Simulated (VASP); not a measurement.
A run of VASP 6.6.1 is set up as follows.

The input INCAR:

```
PREC = Accurate
ENCUT = 500
EDIFF = 1E-6
ISMEAR = 0
SIGMA = 0.05
LREAL = F
LASPH = T
NELM = 120
ALGO = Normal
ISIF = 2
LWAVE = F
LCHARG = T
GGA = PS
LELF = T
LVHAR = T
NBANDS = 30
GGA_COMPAT = F
```

KPOINTS

```
regular mesh
0
Gamma
  5 5 5
```

File POSCAR:

```
Au
1.0
    4.0937189363      0.0000000000      0.0000000000
    0.0000000000      4.0937189363      0.0000000000
    0.0000000000      0.0000000000      4.0937189363
Au
4
Direct
    0.0000000000      0.0000000000      0.0000000000
    0.0000000000      0.5000000000      0.5000000000
    0.5000000000      0.0000000000      0.5000000000
    0.5000000000      0.5000000000      0.0000000000
```

Potentials or basis: VASP PAW PBE potentials, release 64 (Au).

Launch:

```bash
$ cat potpaw_PBE.64/Au/POTCAR > POTCAR
$ mpirun -np 1 vasp_std > vasp.out
```

(1) What does it give for the pressure?

(2) What does it give for the band gap on the k mesh?

Answers

(1) -0.3 GPa.

(2) zero (bands 22 and 23 overlap by 1.31 eV).

Caveat: the PAW data sets were made with another functional, which shifts forces and pressure a little; spin-orbit coupling is left out, which moves the levels of the heavy elements.

Cost: the PBEsol single point behind this (4 atoms in its input) took 34 s of wall time on one MPI rank of Intel Xeon 8481C. The host was shared, so the time is rough.
